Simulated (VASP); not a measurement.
# LiH21O11 in VASP: further runs, part 2 of 2

VASP 6.6.1. The steps go on from the part before.

**4. Single point, r2SCAN+D3(BJ)**

Contents of POSCAR:

```
LiH21O11
1.0
    7.0067960000      0.0000000000      0.0000000000
    0.0000000000      7.0067960000      0.0000000000
    0.0000000000      0.0000000000      7.0067960000
O H Li
11 21 1
Direct
    0.0948079550      0.6225384612      0.6814241488
    0.7765460847      0.3623624835      0.0905692131
    0.2715649207      0.8568252879      0.2270509945
    0.4800339556      0.6740027824      0.9267859375
    0.8759495781      0.9212912721      0.2169322469
    0.1561626741      0.3116402989      0.9100307758
    0.8791892899      0.0625535551      0.7709229725
    0.6367532321      0.8681285997      0.5473543114
    0.2108096197      0.3757066711      0.3551837388
    0.5205945770      0.3333192518      0.6353545900
    0.2124366115      0.0350231404      0.5649943284
    0.1659388970      0.5651227751      0.5755697754
    0.1404350862      0.7515703326      0.6547072300
    0.7535398490      0.4907235775      0.1260633248
    0.7134930145      0.3604500545     -0.0259747822
    0.3052893220      0.9692589880      0.1795685218
    0.3871669733      0.7894763884      0.1790832786
    0.3482904312      0.6399358566      0.8772625891
    0.5543903376      0.6856058033      0.8179344739
    0.8381434253      1.0157138869      0.1245219641
    1.0057235861      0.8775908418      0.1732746322
    0.0926957200      0.4185793335      0.8445086742
    0.0358080926      0.2423218829      0.9391168232
    0.8129107798     -0.0320403220      0.6952393077
    1.0045390218      0.0765685200      0.7090259228
    0.4904095966      0.8208744767      0.5663073393
    0.6524950919      0.8540708192      0.4153681654
    0.1738883221      0.3837845429      0.2092111716
    0.1779700736      0.2383400344      0.3963009627
    0.4589116052      0.3473056729      0.5160418542
    0.6050697066      0.2303620656      0.6067252422
    0.1857767801     -0.0363076076      0.4530886870
    0.3351888652      0.1578039378      0.7685538440
```

Contents of INCAR.step1:

```
PREC = Accurate
ENCUT = 720
ISMEAR = -1
SIGMA = 0.02
LREAL = Auto
LASPH = T
NELM = 120
NBANDS = 67
GGA = PE
ALGO = Normal
EDIFF = 1E-5
LWAVE = T
LCHARG = F
GGA_COMPAT = F
```

Contents of INCAR.step2:

```
PREC = Accurate
ENCUT = 720
EDIFF = 1E-6
ISMEAR = -1
SIGMA = 0.02
LREAL = Auto
LASPH = T
NELM = 120
ALGO = Normal
ISIF = 2
LWAVE = F
LCHARG = T
METAGGA = R2SCAN
LMIXTAU = T
IVDW = 12
VDW_S6 = 1.0
VDW_S8 = 0.78981345
VDW_A1 = 0.49484001
VDW_A2 = 5.73083694
LELF = T
LVHAR = T
NBANDS = 67
ISTART = 1
GGA_COMPAT = F
```

Contents of KPOINTS:

```
regular mesh
0
Gamma
  1 1 1
```

Potentials or basis: VASP PAW PBE potentials, release 64 (O, H, Li_sv).

Started as:

```bash
$ cat potpaw_PBE.64/O/POTCAR potpaw_PBE.64/H/POTCAR potpaw_PBE.64/Li_sv/POTCAR > POTCAR
$ cp INCAR.step1 INCAR
$ mpirun -np 1 vasp_gam > vasp.out
$ cp INCAR.step2 INCAR
$ mpirun -np 1 vasp_gam > vasp.out
```

OUTCAR:

```text
PREC = Accurate
   ENCUT = 720
   EDIFF = 1E-6
   ISMEAR = -1
   LREAL = Auto
   LASPH = T
   NELM = 120
   ISIF = 2
   METAGGA = R2SCAN
   IVDW = 12
   ISTART = 1
 IVDW          = 12

 ion  position               nearest neighbor table
   1  0.095  0.623  0.681-  13 0.98  12 0.98
   2  0.777  0.362  0.091-  15 0.93  14 0.95
   3  0.272  0.857  0.227-  16 0.89  17 1.00
   4  0.480  0.674  0.927-  19 0.93  18 1.01
   5  0.876  0.921  0.217-  20 0.96  21 1.01
   6  0.156  0.312  0.910-  22 0.98  23 0.99  33 1.93
   7  0.879  0.063  0.771-  24 0.97  25 0.98
   8  0.637  0.868  0.547-  27 0.94  26 1.09
   9  0.211  0.376  0.355-  29 1.03  28 1.06
  10  0.521  0.333  0.635-  30 0.95  31 0.95  33 2.02
  11  0.212  0.035  0.565-  32 0.95  33 1.87
  12  0.166  0.565  0.576-   1 0.98
  13  0.140  0.752  0.655-   1 0.98
  14  0.754  0.491  0.126-   2 0.95
  15  0.713  0.360  0.974-   2 0.93
  16  0.305  0.969  0.180-   3 0.89
  17  0.387  0.789  0.179-   3 1.00
[... 13 lines left out ...]
  31  0.605  0.230  0.607-  10 0.95
  32  0.186  0.964  0.453-  11 0.95
  33  0.335  0.158  0.769-  11 1.87   6 1.93  10 2.02

  LATTYP: Found a simple cubic cell.
 ALAT       =     7.0067960000

  Lattice vectors:

 A1 = (   7.0067960000,   0.0000000000,   0.0000000000)
 A2 = (   0.0000000000,   7.0067960000,   0.0000000000)
 A3 = (   0.0000000000,   0.0000000000,   7.0067960000)

Analysis of symmetry for initial positions (statically):
=====================================================================
 Subroutine PRICEL returns:
 Original cell was already a primitive cell.

 Routine SETGRP: Setting up the symmetry group for a
 simple cubic supercell.

[... 172 lines left out ...]
   EFERMI_NEDOS =   21; number of points for ismear=-14 and -15
   IALGO  =     38    algorithm
   IMIX   =      4    mixing-type and parameters
     AMIX     =   0.40;   BMIX     =  1.00
     AMIX_MAG =   1.60;   BMIX_MAG =  1.00
  volume/ion in A,a.u.               =      10.42        70.35
  Fermi-wavevector in a.u.,A,eV,Ry     =   1.047055  1.978647 14.916398  1.096324
  Thomas-Fermi vector in A             =   2.181919
   LORBIT       =      0    0 simple, 1 ext, 2 COOP (PROOUT), +10 PAW based schemes
   METAGGA = R2SCAN    functional components
   LHFCALC =     F    Hartree Fock is set to
   AEXX    =    0.0000 exact exchange contribution
   IVDW    =    12    specifies the selected vdW correction
   LEPSILON=     F    determine dielectric tensor
   LRPA    =     F    only Hartree local field effects (RPA)
 non-spin polarized calculation
  energy-cutoff  :      720.00
  volume of cell :      344.00
 maximum number of plane-waves:      7602
 NGX is ok and might be reduce to    64

 number of electron      90.0000000 magnetization

 Free energy of the ion-electron system (eV)
  ---------------------------------------------------
  ext. energy  EPLUGINS =         0.00000000
  ---------------------------------------------------
  free energy    TOTEN  =      -171.87942896 eV

  energy without entropy =     -171.87942896  energy(sigma->0) =     -171.87942896

 E-fermi :  -2.1797     XC(G=0):  -7.0415

 val. band max:       -2.7844212391   @ k =   0.0000   0.0000   0.0000
 cond. band min:       0.8105371220   @ k =   0.0000   0.0000   0.0000
 fundamental gap:      3.5949583611
 Fermi energy:        -2.1796709622

 k-point     1 :       0.0000    0.0000    0.0000
  band No.  band energies     occupation
      1     -48.0012      2.00000
      2     -25.0464      2.00000
      3     -24.3020      2.00000
      4     -24.2123      2.00000
      5     -24.0316      2.00000
      6     -24.0013      2.00000
[... 49 lines left out ...]
     56       6.1852      0.00000
     57       6.3568      0.00000
 [bands above 57 left out]

------------------------ aborting loop because EDIFF is reached ----------------------------------------

 Edisp (eV)   -0.58703

 E8    (eV) :    -0.0923

  FORCE on cell =-STRESS in cart. coord.  units (eV):
  Direction    XX          YY          ZZ          XY          YZ          ZX
  --------------------------------------------------------------------------------------
  -------------------------------------------------------------------------------------
  Total      -8.14332     2.22851     1.07169    -0.57896     0.28907    -0.67336
  in kB     -37.92744    10.37927     4.99139    -2.69649     1.34634    -3.13619
  external pressure =       -7.52 kB  Pullay stress =        0.00 kB

 VOLUME and BASIS-vectors are now :
 -----------------------------------------------------------------------------
  energy-cutoff  :      720.00
  volume of cell :      344.00
      direct lattice vectors                 reciprocal lattice vectors
     7.006796000  0.000000000  0.000000000     0.142718584  0.000000000  0.000000000
     0.000000000  7.006796000  0.000000000     0.000000000  0.142718584  0.000000000
     0.000000000  0.000000000  7.006796000     0.000000000  0.000000000  0.142718584

 POSITION                                       TOTAL-FORCE (eV/Angst)
 -----------------------------------------------------------------------------------
      0.66430      4.36200      4.77460         1.257657      0.256075     -0.632496
      5.44110      2.53900      0.63460         0.928544     -0.609389      1.257785
      1.90280      6.00360      1.59090         0.462179     -5.217722      0.742995
      3.36350      4.72260      6.49380        -3.100477     -0.418569      1.368743
      6.13760      6.45530      1.52000         1.323594     -0.604382     -0.407078
      1.09420      2.18360      6.37640        -1.563703     -0.362660      0.313121
[... 25 lines left out ...]
      1.30170      6.75240      3.17470        -0.069663     -0.459561     -0.358592
      2.34860      1.10570      5.38510        -0.278767      0.088971     -0.854217
 -----------------------------------------------------------------------------------
    total drift:                                0.011267      0.000299     -0.010046

  FREE ENERGIE OF THE ION-ELECTRON SYSTEM (eV)
  ---------------------------------------------------
  free  energy   TOTEN  =      -172.4664551629 eV

  energy  without entropy=     -172.4664551629  energy(sigma->0) =     -172.46645516
```

OSZICAR.step1:

```text
N       E                     dE             d eps       ncg     rms          rms(c)
DAV:   1     0.887397233958E+03    0.88740E+03   -0.57347E+04   134   0.163E+03
DAV:   2    -0.805363309610E+02   -0.96793E+03   -0.92699E+03   169   0.345E+02
DAV:   3    -0.172940432573E+03   -0.92404E+02   -0.91802E+02   164   0.113E+02
DAV:   4    -0.176647229309E+03   -0.37068E+01   -0.36961E+01   188   0.179E+01
DAV:   5    -0.176834024601E+03   -0.18680E+00   -0.18636E+00   220   0.312E+00    0.255E+01
DAV:   6    -0.159046225723E+03    0.17788E+02   -0.58933E+01   164   0.289E+01    0.965E+00
DAV:   7    -0.158685362299E+03    0.36086E+00   -0.23278E+00   172   0.561E+00    0.620E+00
DAV:   8    -0.158420628669E+03    0.26473E+00   -0.88467E-01   164   0.426E+00    0.129E+00
DAV:   9    -0.158392444914E+03    0.28184E-01   -0.13348E-01   164   0.149E+00    0.535E-01
DAV:  10    -0.158397656911E+03   -0.52120E-02   -0.36561E-02   148   0.745E-01    0.291E-01
DAV:  11    -0.158399846039E+03   -0.21891E-02   -0.50641E-03   148   0.363E-01    0.101E-01
DAV:  12    -0.158400421105E+03   -0.57507E-03   -0.19982E-03   148   0.272E-01    0.406E-02
DAV:  13    -0.158400480143E+03   -0.59038E-04   -0.60290E-04   196   0.101E-01    0.276E-02
DAV:  14    -0.158400478230E+03    0.19133E-05   -0.56365E-05   148   0.362E-02
   1 F= -.15840048E+03 E0= -.15840048E+03  d E =-.990887E-13
```

Run time: 3.2 min. Hardware: 1 thread of Intel Xeon 8481C, shared host; peak memory 0.64 GiB.

Results:

- Free energy: -172.4665 eV
- Pressure: -0.8 GPa
- Largest force: 5.785 eV/Å
- Band gap on the k mesh: 3.59 eV
- Dispersion energy per atom: -0.018 eV

Forces on the atoms (eV/Å):
```
O    1.258  0.256 -0.632
O    0.929 -0.609  1.258
O    0.462 -5.218  0.743
O   -3.100 -0.419  1.369
O    1.324 -0.604 -0.407
O   -1.564 -0.363  0.313
O    0.064  0.530  0.664
O   -4.387 -1.391  2.175
O   -0.884 -1.280 -2.638
O    0.135 -0.130  1.228
O    0.188  0.545  1.470
H   -0.672 -0.946 -0.115
H   -0.637  0.865  0.607
H    0.043  1.005  0.749
H   -1.040 -0.449 -2.168
H    0.826  5.479 -1.661
H   -1.143 -0.521  0.280
H    1.635  0.306  0.575
H    1.522  0.107 -1.844
H   -0.012  0.129 -0.203
H   -1.578  0.351  0.599
H    0.862  0.350 -0.127
H    0.790  0.011  0.150
H   -0.137 -0.117 -0.109
H    0.006 -0.385 -0.648
H    3.397  1.652 -0.482
H    0.871 -0.055 -1.816
H    0.777 -0.176  3.056
H    0.446  1.543  0.057
H   -1.122  0.483 -1.303
H    1.090 -0.578  0.074
H   -0.070 -0.460 -0.359
Li  -0.279  0.089 -0.854
```

Stress tensor (GPa, compression positive):
```
-3.79 -0.27 -0.31
-0.27  1.04  0.13
-0.31  0.13  0.50
```

Caveat: the k points lie up to 0.90 Å⁻¹ apart; the atoms stand as in a frame of molecular dynamics; the PAW data sets were made with another functional, which shifts forces and pressure a little.

**5. Summary**

| cell | gap on the mesh (eV) | pressure (GPa) | largest force (eV/Å) |
| --- | --- | --- | --- |
| as given, atomic positions A | 4.20 | -1.9 | 2.55 |
| as given, atomic positions B | 4.04 | -0.2 | 4.90 |
| as given, atomic positions C | 3.59 | -0.8 | 5.78 |

Alike in all rows: task single point; level r2SCAN+D3(BJ); potentials or basis VASP PAW PBE potentials, release 64 (O, H, Li_sv); no spin polarisation; k mesh 1 × 1 × 1; cutoff (eV) 720; smearing fermi-dirac 0.02 eV.

Caveats: all runs use coarse meshes; the PAW data sets were made with another functional, which shifts forces and pressure a little; the atoms stand as in a frame of molecular dynamics (at least some runs).

Total energies depend on the potentials used, so only differences within one code and one set of settings carry meaning.
